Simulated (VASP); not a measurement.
# LiTaO3 (R3c) in VASP: notebook

LiTaO3 is run at these levels: PBE; tasks: single point, relaxation of cell and atoms.

Program: VASP 6.6.1. These are calculated values, not measurements. Logs are shortened: lines on timing, memory, paths and dates and some standing lists are left out, and cuts for length are marked.

## 1. The cell of the first run

It takes space group R3c (No. 161, trigonal). The conventional cell has a = 5.191 Å, b = 5.191 Å, c = 13.921 Å, α = 90.00°, β = 90.00°, γ = 120.00°. Within 2.7 Å of Li (site symmetry 3) lie 6 O at 2.07 to 2.31 Å. Ta (site symmetry 3) has 6 O at 1.92 to 2.09 Å within 2.6 Å. Within 2.6 Å of O (site symmetry 1) lie 2 Ta at 1.92 to 2.09 Å and 2 Li at 2.07 to 2.31 Å.

## 2. Single point, PBE

Contents of INCAR:

```
PREC = Accurate
ENCUT = 750
EDIFF = 1E-6
ISMEAR = 0
SIGMA = 0.02
LREAL = False
LASPH = True
NELM = 120
ALGO = Normal
ISIF = 2
LWAVE = False
LCHARG = True
GGA = PE
LELF = True
LVHAR = True
NBANDS = 43
GGA_COMPAT = False
```

Contents of KPOINTS:

```
Automatic mesh
0
Gamma
  6 6 6
```

Contents of POSCAR:

```
LiTaO3
1.0
    2.5954004662      1.4984551578      4.6404812906
   -2.5954004662      1.4984551578      4.6404812906
    0.0000000000     -2.9969103157      4.6404812905
Li Ta O
2 2 6
Direct
    0.2817513901      0.2817513901      0.2817513901
    0.7817513901      0.7817513901      0.7817513901
    0.9997629825      0.9997629825      0.9997629825
    0.4997629825      0.4997629825      0.4997629825
    0.8620890432      0.6183048390      0.2262907304
    0.3620890432      0.7262907304      0.1183048390
    0.7262907304      0.1183048390      0.3620890432
    0.1183048390      0.3620890432      0.7262907304
    0.2262907304      0.8620890432      0.6183048390
    0.6183048390      0.2262907304      0.8620890432
```

Potentials or basis: VASP PAW PBE potentials, release 64 (Li_sv, Ta_pv, O).

Command:

```bash
cat potpaw_PBE.64/Li_sv/POTCAR potpaw_PBE.64/Ta_pv/POTCAR potpaw_PBE.64/O/POTCAR > POTCAR
mpirun -np 1 vasp_std > vasp.out
```

OUTCAR:

```text
PREC = Accurate
   ENCUT = 750
   EDIFF = 1E-6
   ISMEAR = 0
   LREAL = False
   LASPH = True
   NELM = 120
   ISIF = 2
   GGA = PE

 ion  position               nearest neighbor table
   1  0.282  0.282  0.282-   5 2.07  10 2.07   9 2.07   4 3.04   3 3.08   3 3.08   3 3.08
   2  0.782  0.782  0.782-   8 2.07   7 2.07   6 2.07   3 3.04   4 3.08   4 3.08   4 3.08
   3  1.000  1.000  1.000-   6 1.92   7 1.92   8 1.92   9 2.09  10 2.09   5 2.09   2 3.04   1 3.08
                             1 3.08   1 3.08
   4  0.500  0.500  0.500-   9 1.92  10 1.92   5 1.92   6 2.09   7 2.09   8 2.09   1 3.04   2 3.08
                             2 3.08   2 3.08
   5  0.862  0.618  0.226-   4 1.92   1 2.07   3 2.09
   6  0.362  0.726  0.118-   3 1.92   2 2.07   4 2.09
   7  0.726  0.118  0.362-   3 1.92   2 2.07   4 2.09
   8  0.118  0.362  0.726-   3 1.92   2 2.07   4 2.09
   9  0.226  0.862  0.618-   4 1.92   1 2.07   3 2.09
  10  0.618  0.226  0.862-   4 1.92   1 2.07   3 2.09

  LATTYP: Found a trigonal (rhomboedric) cell.
 ALAT       =     5.5240870783
 COS(alpha) =     0.5585132027

  Lattice vectors:

 A1 = (   2.5954004662,   1.4984551578,   4.6404812906)
 A2 = (  -2.5954004662,   1.4984551578,   4.6404812906)
 A3 = (   0.0000000000,  -2.9969103157,   4.6404812905)

Analysis of symmetry for initial positions (statically):
=====================================================================
 Subroutine PRICEL returns:
 Original cell was already a primitive cell.

 Routine SETGRP: Setting up the symmetry group for a
 trigonal (rhombohedral) supercell.

 Subroutine GETGRP returns: Found  6 space group operations
 (whereof  3 operations were pure point group operations)
 out of a pool of 12 trial point group operations.

The static configuration has the point symmetry C_3 .
 The point group associated with its full space group is C_3v.

Analysis of symmetry for dynamics (positions and initial velocities):
=====================================================================
 Subroutine PRICEL returns:
 Original cell was already a primitive cell.

 Routine SETGRP: Setting up the symmetry group for a
 trigonal (rhombohedral) supercell.

 Subroutine GETGRP returns: Found  6 space group operations
 (whereof  3 operations were pure point group operations)
 out of a pool of 12 trial point group operations.

The dynamic configuration has the point symmetry C_3 .
 The point group associated with its full space group is C_3v.

 Subroutine INISYM returns: Found  6 space group operations
 (whereof  3 operations are pure point group operations),
 and found     1 'primitive' translations

----------------------------------------------------------------------------------------

                                     Primitive cell

  volume of cell :     108.2835

  direct lattice vectors                    reciprocal lattice vectors
     2.595400466  1.498455158  4.640481291     0.192648497  0.111225662  0.071831630
    -2.595400466  1.498455158  4.640481291    -0.192648497  0.111225662  0.071831630
     0.000000000 -2.996910316  4.640481291     0.000000000 -0.222451324  0.071831630

  length of vectors
     5.524087078  5.524087078  5.524087078     0.233761362  0.233761362  0.233761362

  position of ions in fractional coordinates (direct lattice)
     0.281751390  0.281751390  0.281751390
     0.781751390  0.781751390  0.781751390
     0.999762983  0.999762983  0.999762983
     0.499762983  0.499762983  0.499762983
     0.862089043  0.618304839  0.226290730
     0.362089043  0.726290730  0.118304839
     0.726290730  0.118304839  0.362089043
     0.118304839  0.362089043  0.726290730
     0.226290730  0.862089043  0.618304839
     0.618304839  0.226290730  0.862089043

  ion indices of the primitive-cell ions
   primitive index   ion index
                 1           1
                 2           2
                 3           3
                 4           4
                 5           5
                 6           6
                 7           7
                 8           8
                 9           9
                10          10

----------------------------------------------------------------------------------------

 KPOINTS: Automatic mesh

Automatic generation of k-mesh.
 Grid dimensions read from file:
 generate k-points for:    6    6    6

 Generating k-lattice:

  Cartesian coordinates                     Fractional coordinates (reciprocal lattice)
     0.032108083  0.018537610  0.011971938     0.166666667  0.000000000  0.000000000
    -0.032108083  0.018537610  0.011971938     0.000000000  0.166666667  0.000000000
     0.000000000 -0.037075221  0.011971938     0.000000000  0.000000000  0.166666667

  Length of vectors
     0.038960227  0.038960227  0.038960227

  Shift w.r.t. Gamma in fractional coordinates (k-lattice)
     0.000000000  0.000000000  0.000000000

 Subroutine IBZKPT returns following result:
 ===========================================

[... 61 lines left out ...]
   LEPSILON=     F    determine dielectric tensor
   LRPA    =     F    only Hartree local field effects (RPA)
 non-spin polarized calculation
 Gauss-broadening in eV      SIGMA  =   0.02
  energy-cutoff  :      750.00
  volume of cell :      108.28
 maximum number of plane-waves:      5079
 NGX is ok and might be reduce to    50
   NGX = 25   NGY = 25   NGZ = 25

 number of electron      64.0000001 magnetization

 Free energy of the ion-electron system (eV)
  ---------------------------------------------------
  ext. energy  EPLUGINS =         0.00000000
  ---------------------------------------------------
  free energy    TOTEN  =       -84.42284844 eV

  energy without entropy =      -84.42284844  energy(sigma->0) =      -84.42284844

 E-fermi :   1.7310     XC(G=0): -10.7380

 val. band max:        1.5897585724   @ k =   0.1667   0.1667   0.1667
 cond. band min:       5.3501388430   @ k =   0.0000   0.0000   0.0000
 fundamental gap:      3.7603802706
 Fermi energy:         1.7309569254

 k-point     1 :       0.0000    0.0000    0.0000
  band No.  band energies     occupation
      1     -41.1465      2.00000
      2     -41.1441      2.00000
      3     -32.1590      2.00000
      4     -32.1590      2.00000
      5     -32.1295      2.00000
      6     -32.0571      2.00000
[... 35 lines left out ...]
     42      11.8824      0.00000
     43      12.8383      0.00000

 k-point     2 :       0.1667   -0.0000   -0.0000
  band No.  band energies     occupation
      1     -41.1463      2.00000
      2     -41.1442      2.00000
      3     -32.1530      2.00000
      4     -32.1524      2.00000
      5     -32.1213      2.00000
      6     -32.0646      2.00000
[... 35 lines left out ...]
     42      12.1342      0.00000
     43      12.6975      0.00000

 k-point     3 :       0.3333   -0.0000   -0.0000
  band No.  band energies     occupation
      1     -41.1459      2.00000
      2     -41.1447      2.00000
      3     -32.1359      2.00000
      4     -32.1342      2.00000
      5     -32.0991      2.00000
      6     -32.0847      2.00000
[... 35 lines left out ...]
     42      12.1959      0.00000
     43      12.3174      0.00000

 k-point     4 :       0.5000   -0.0000    0.0000
  band No.  band energies     occupation
      1     -41.1453      2.00000
      2     -41.1453      2.00000
      3     -32.1110      2.00000
      4     -32.1110      2.00000
      5     -32.1090      2.00000
      6     -32.1090      2.00000
[... 863 lines left out ...]
     42      11.6832      0.00000
     43      12.0118      0.00000

 k-point    23 :       0.5000    0.5000    0.1667
  band No.  band energies     occupation
      1     -41.1457      2.00000
      2     -41.1450      2.00000
      3     -32.1581      2.00000
      4     -32.1550      2.00000
      5     -32.1403      2.00000
      6     -32.0596      2.00000
[... 35 lines left out ...]
     42      11.6555      0.00000
     43      11.8992      0.00000

 k-point    24 :      -0.3333    0.5000    0.1667
  band No.  band energies     occupation
      1     -41.1455      2.00000
      2     -41.1451      2.00000
      3     -32.1626      2.00000
      4     -32.1609      2.00000
      5     -32.1255      2.00000
      6     -32.0721      2.00000
[... 35 lines left out ...]
     42      11.5838      0.00000
     43      12.1531      0.00000

 [... further k-points ...]

------------------------ aborting loop because EDIFF is reached ----------------------------------------

  FORCE on cell =-STRESS in cart. coord.  units (eV):
  Direction    XX          YY          ZZ          XY          YZ          ZX
  --------------------------------------------------------------------------------------
  -------------------------------------------------------------------------------------
  Total        0.3286803      0.3286803      0.2649847      0.0000000      0.0000000     -0.0000000
  in kB        4.8631968      4.8631968      3.9207481      0.0000000      0.0000000     -0.0000000
  external PRESSURE =       4.5490472 kB  Pullay stress =       0.0000000 kB

 VOLUME and BASIS-vectors are now :
 -----------------------------------------------------------------------------
  energy-cutoff  :      750.00
  volume of cell :      108.28
      direct lattice vectors                 reciprocal lattice vectors
     2.595400466  1.498455158  4.640481291     0.192648497  0.111225662  0.071831630
    -2.595400466  1.498455158  4.640481291    -0.192648497  0.111225662  0.071831630
     0.000000000 -2.996910316  4.640481291     0.000000000 -0.222451324  0.071831630

 POSITION                                       TOTAL-FORCE (eV/Angst)
 -----------------------------------------------------------------------------------
      0.00000     -0.00000      3.92239        -0.000000     -0.000000      0.001741
      0.00000     -0.00000     10.88311        -0.000000     -0.000000      0.001741
      0.00000     -0.00000     13.91814        -0.000000      0.000000     -0.081130
      0.00000     -0.00000      6.95742        -0.000000      0.000000     -0.081130
      0.63272      1.54013      7.91984         0.038295      0.046166      0.026463
     -0.94525      1.27634      5.59960         0.059128      0.010081      0.026463
      1.57797      0.18044      5.59960        -0.020833     -0.056247      0.026463
     -0.63272     -1.45678      5.59960        -0.038295      0.046166      0.026463
     -1.65015     -0.22212      7.91984        -0.059128      0.010081      0.026463
      1.01743     -1.31801      7.91984         0.020833     -0.056247      0.026463
 -----------------------------------------------------------------------------------
    total drift:                                0.000000      0.000000      0.000227

  FREE ENERGIE OF THE ION-ELECTRON SYSTEM (eV)
  ---------------------------------------------------
  free  energy   TOTEN  =       -84.4228484412 eV

  energy  without entropy=      -84.4228484412  energy(sigma->0) =      -84.42284844
```

Wall time 3.8 min (1 thread of Intel Xeon 6975P-C (Granite Rapids), shared host); peak memory 0.46 GiB.

Results:

| Quantity | Value |
| --- | --- |
| Free energy | -84.4228 eV |
| Pressure | 0.5 GPa |
| Largest force | 0.081 eV/Å |
| Band gap on the k mesh | 3.76 eV, indirect (least direct gap 3.78 eV) |

Forces in eV/Å, atoms in the order of the input:
```
Li   0.000  0.000  0.002
Li   0.000  0.000  0.002
Ta   0.000  0.000 -0.081
Ta   0.000  0.000 -0.081
O    0.038  0.046  0.026
O    0.059  0.010  0.026
O   -0.021 -0.056  0.026
O   -0.038  0.046  0.026
O   -0.059  0.010  0.026
O    0.021 -0.056  0.026
```

Stress tensor (GPa, compression positive):
```
0.49 0.00 0.00
0.00 0.49 0.00
0.00 0.00 0.39
```

Levels at points of the mesh, in eV from the valence-band top:
```csv
k point,band 30,band 31,band 32,band 33,band 34,band 35
"(0.00, 0.00, 0.00)",-0.39,-0.02,-0.02,3.76,3.76,4.10
"(0.50, 0.00, 0.00)",-0.34,-0.25,-0.25,4.54,4.54,5.19
"(0.50, 0.50, 0.00)",-0.58,-0.44,-0.24,3.81,4.46,5.03
"(0.50, 0.50, 0.50)",-0.29,-0.29,-0.29,5.10,5.10,5.37
```

Caveat: spin-orbit coupling is left out, which moves the levels of the heavy elements. A k mesh can miss the band edges.

## 3. Relaxation of cell and atoms, PBE

Contents of INCAR:

```
SYSTEM = LiTaO3
  ALGO = Normal
  EDIFF = 1E-7
  EDIFFG = -0.01
  ENCUT = 750
  GGA = PE
  GGA_COMPAT = .False.
  IBRION = 2
  ISIF = 3
  ISMEAR = 0
  LASPH = .True.
  LCHARG = .False.
  LREAL = .False.
  LWAVE = .False.
  NELM = 120
  NELMIN = 4
  NSW = 100
  PREC = Accurate
  SIGMA = 0.02
```

Contents of KPOINTS:

```
k-points
0
Gamma
  6 6 6
  0 0 0
```

Contents of POSCAR:

```
LiTaO3
1.0
    2.5930611139      1.4971045321      4.6443745372
   -2.5930611139      1.4971045321      4.6443745372
    0.0000000000     -2.9942090643      4.6443745372
Li Ta O
2 2 6
Direct
    0.2816941994      0.2816941994      0.2816941994
    0.7816941994      0.7816941994      0.7816941994
    0.9997832348      0.9997832348      0.9997832348
    0.4997832348      0.4997832348      0.4997832348
    0.8620861051      0.6185847032      0.2260507426
    0.3620861051      0.7260507426      0.1185847032
    0.7260507426      0.1185847032      0.3620861051
    0.1185847032      0.3620861051      0.7260507426
    0.2260507426      0.8620861051      0.6185847032
    0.6185847032      0.2260507426      0.8620861051
```

Potentials or basis: VASP PAW PBE potentials, release 64 (Li_sv, Ta_pv, O).

Command:

```bash
cat potpaw_PBE.64/Li_sv/POTCAR potpaw_PBE.64/Ta_pv/POTCAR potpaw_PBE.64/O/POTCAR > POTCAR
mpirun -np 1 vasp_std > vasp.out
```

Wall time 10 min (1 thread of Intel Xeon 6975P-C (Granite Rapids), shared host); peak memory 0.48 GiB.

The run converged. Its results:

| Property | Result |
| --- | --- |
| Free energy | -84.4237 eV |
| Relaxed volume | 10.83 Å³/atom |
| Relaxed cell | a = 5.523 Å, b = 5.523 Å, c = 5.523 Å, α = 56.08°, β = 56.08°, γ = 56.08° |
| Space group after relaxing (to 0.05 Å) | R3c (No. 161) |
| Energy gained by relaxing | 0.2 meV/atom |
| Ionic steps | 5 |
| Pressure after relaxing | 0.0 GPa |
| Largest force after relaxing | 0.010 eV/Å |
| Band gap on the k mesh | 3.72 eV, indirect (least direct gap 3.74 eV) |

Forces on the atoms (eV/Å):
```
Li   0.000  0.000 -0.004
Li   0.000  0.000 -0.004
Ta   0.000  0.000  0.001
Ta   0.000  0.000  0.001
O    0.007 -0.006  0.001
O   -0.002  0.009  0.001
O    0.009 -0.003  0.001
O   -0.007 -0.006  0.001
O    0.002  0.009  0.001
O   -0.009 -0.003  0.001
```

Stress tensor (GPa, compression positive):
```
-0.02  0.00  0.00
 0.00 -0.02  0.00
 0.00  0.00  0.11
```

The path:
| step | energy change (eV) | largest force (eV/Å) | pressure (GPa) | volume (Å³) |
| --- | --- | --- | --- | --- |
| 1 | 0.0000 | 0.0834 | 0.68 | 108.18 |
| 2 | 0.0008 | 0.0737 | -1.19 | 108.90 |
| 3 | -0.0012 | 0.0337 | -0.14 | 108.49 |
| 4 | -0.0015 | 0.0179 | -0.07 | 108.41 |
| 5 | -0.0016 | 0.0097 | 0.02 | 108.31 |

Final structure:
```
Li Ta O
1.0
     2.59621    1.49892    4.63862
    -2.59621    1.49892    4.63862
     0.00000   -2.99785    4.63862
Li Ta O
2 2 6
Direct
  0.28175 0.28175 0.28175
  0.78175 0.78175 0.78175
  0.99938 0.99938 0.99938
  0.49938 0.49938 0.49938
  0.86277 0.61817 0.22613
  0.36277 0.72613 0.11817
  0.72613 0.11817 0.36277
  0.11817 0.36277 0.72613
  0.22613 0.86277 0.61817
  0.61817 0.22613 0.86277
```

Levels at points of the mesh, in eV from the valence-band top:
```tsv
k point	band 28	band 29	band 30	band 31	band 32	band 33	band 34	band 35	band 36	band 37
(0.00, 0.00, 0.00)	-0.47	-0.47	-0.36	-0.02	-0.02	3.72	3.72	4.05	5.71	5.71
(0.50, 0.00, 0.00)	-0.39	-0.34	-0.34	-0.24	-0.24	4.53	4.53	5.16	5.16	5.37
(0.50, 0.50, 0.00)	-1.02	-0.92	-0.55	-0.43	-0.25	3.77	4.42	4.99	5.09	5.79
(0.50, 0.50, 0.50)	-0.69	-0.29	-0.29	-0.29	-0.29	5.08	5.08	5.34	5.34	5.34
```

Caveat: spin-orbit coupling is left out, which moves the levels of the heavy elements.

## 4. Single point, PBE

Contents of INCAR:

```
SYSTEM = LiTaO3
PREC     = Accurate       ! precision mode
ENCUT    = 750            ! plane-wave cutoff, eV
EDIFF    = 1E-6           ! SCF threshold, eV
ISMEAR   = 0              ! smearing method
SIGMA    = 0.1            ! smearing width, eV
LREAL    = .FALSE.        ! projectors in reciprocal space
LASPH    = .TRUE.         ! aspherical terms in the spheres
NELM     = 120            ! most SCF steps
ALGO     = Normal         ! electronic algorithm
ISIF     = 2              ! what is computed and relaxed
LWAVE    = .FALSE.        ! write WAVECAR
LCHARG   = .TRUE.         ! write CHGCAR
GGA      = PE             ! functional
LELF     = .TRUE.         ! ELF
LVHAR    = .TRUE.       
NBANDS   = 43             ! bands
GGA_COMPAT= .FALSE.
```

Contents of KPOINTS:

```
regular mesh
0
G
  6 6 6
  0 0 0
```

Contents of POSCAR:

```
LiTaO3
1.0
    2.5930611139      1.4971045321      4.6443745372
   -2.5930611139      1.4971045321      4.6443745372
    0.0000000000     -2.9942090643      4.6443745372
Li Ta O
2 2 6
Direct
    0.7183058006      0.7183058006      0.7183058006
    0.2183058006      0.2183058006      0.2183058006
    0.0002167652      0.0002167652      0.0002167652
    0.5002167652      0.5002167652      0.5002167652
    0.7739492574      0.3814152968      0.1379138949
    0.8814152968      0.2739492574      0.6379138949
    0.6379138949      0.8814152968      0.2739492574
    0.2739492574      0.6379138949      0.8814152968
    0.3814152968      0.1379138949      0.7739492574
    0.1379138949      0.7739492574      0.3814152968
```

Command:

```bash
cat potpaw_PBE.64/Li_sv/POTCAR potpaw_PBE.64/Ta_pv/POTCAR potpaw_PBE.64/O/POTCAR > POTCAR
mpirun -np 1 vasp_std > vasp.out
```

Wall time 3.5 min (1 thread of Intel Xeon 6975P-C (Granite Rapids), shared host); peak memory 0.47 GiB.

Results (log left out):

```
Free energy            : -84.4221 eV
Pressure               : 0.7 GPa
Largest force          : 0.083 eV/Å
Band gap on the k mesh : 3.76 eV, indirect (least direct gap 3.77 eV)
```

Forces on the atoms (eV/Å):
```
Li   0.000  0.000 -0.008
Li   0.000  0.000 -0.008
Ta   0.000  0.000  0.083
Ta   0.000  0.000  0.083
O    0.003  0.064 -0.025
O   -0.003  0.064 -0.025
O   -0.054 -0.035 -0.025
O    0.057 -0.029 -0.025
O    0.054 -0.035 -0.025
O   -0.057 -0.029 -0.025
```

Stress tensor (GPa, compression positive):
```
0.83 0.00 0.00
0.00 0.83 0.00
0.00 0.00 0.38
```

Levels at points of the mesh, in eV from the valence-band top:
```tsv
k point	band 28	band 29	band 30	band 31	band 32	band 33	band 34	band 35	band 36	band 37
(0.00, 0.00, 0.00)	-0.48	-0.48	-0.39	-0.02	-0.02	3.76	3.76	4.11	5.75	5.75
(0.50, 0.00, 0.00)	-0.40	-0.34	-0.34	-0.25	-0.25	4.54	4.54	5.19	5.19	5.40
(0.50, 0.50, 0.00)	-1.02	-0.91	-0.59	-0.44	-0.24	3.82	4.46	5.03	5.11	5.82
(0.50, 0.50, 0.50)	-0.69	-0.29	-0.29	-0.29	-0.29	5.11	5.11	5.37	5.37	5.37
```

Caveat: spin-orbit coupling is left out, which moves the levels of the heavy elements. PBE gaps usually lie below the measured ones, often by a third to a half.

## 5. Overview

| task | cell | smearing | gap on the mesh (eV) | pressure (GPa) | largest force (eV/Å) |
| --- | --- | --- | --- | --- | --- |
| single point | a = 5.524 Å, angles 56.0°, 10 atoms | gaussian 0.02 eV | 3.76 | 0.5 | 0.08 |
| relaxation of cell and atoms | relaxed from a = 5.526 Å, angles 56.0°, 10 atoms | gaussian 0.02 eV | 3.72 | 0.0 | 0.01 |
| single point | a = 5.526 Å, angles 56.0°, 10 atoms | gaussian 0.1 eV | 3.76 | 0.7 | 0.08 |

Alike in all rows: level PBE; potentials or basis VASP PAW PBE potentials, release 64 (Li_sv, Ta_pv, O); no spin polarisation; k mesh 6 × 6 × 6; cutoff (eV) 750.

Caveats: spin-orbit coupling is left out, which moves the levels of the heavy elements.

Total energies depend on the potentials used, so only differences within one code and one set of settings carry meaning.
